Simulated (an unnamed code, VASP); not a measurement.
## One calculation of Si3Ru4, two programs

```
Si Ru
1.0
    -2.88613    2.88613    2.88613
     2.88613   -2.88613    2.88613
     2.88613    2.88613   -2.88613
Si Ru
3 4
Direct
  0.00000 0.50000 0.50000
  0.50000 0.00000 0.50000
  0.50000 0.50000 0.00000
  0.50000 0.50000 0.50000
  0.00000 0.00000 0.50000
  0.00000 0.50000 0.00000
  0.50000 0.00000 0.00000
```

Alike in both runs: functional PBE; k mesh 4 × 4 × 4; occupations gaussian, width 0.2 eV; no spin polarisation.

The unnamed code relaxed the structure, and its values are those at the end. VASP's run is a single point on that final structure, the one shown.

|  | VASP | unnamed code |
| --- | --- | --- |
| version | VASP 6.6.1 | unnamed code |
| potentials or method | VASP PAW PBE potentials, release 64 (Si, Ru_pv), cutoff 500 eV | scalar-relativistic, plane waves, PAW |
| valence electrons in the cell | 68 | 76 |

```csv
,VASP,unnamed code,unnamed code less VASP
gap on the k mesh at the Fermi level (eV),none,none,-
pressure (GPa),-0.1,-0.1,-0.02
```

A gap of «none» marks a metal or a gap that the smearing closes. With one functional, cell and mesh, what is left measures potentials, basis and numerics. VASP's potentials hold 68 valence electrons a cell and the unnamed code's 76, so a difference there can come from the potentials and not from the codes.

The k mesh is coarse, so the values compare programs but aren't converged.

Run times:

- unnamed code: 5.2 s of wall time on 1 thread of an Intel Xeon Gold 6455B (Sapphire Rapids), started by `dft run input.yaml --threads 1 --pin off --max-ram 2560MiB --backend cpu --events-out ev --progress --plain --runs-dir out`.

Each time is that of a single run on a shared host, so it is rough. The unnamed code's time covers its whole relaxation, of 4 steps. The unnamed code was a development build.
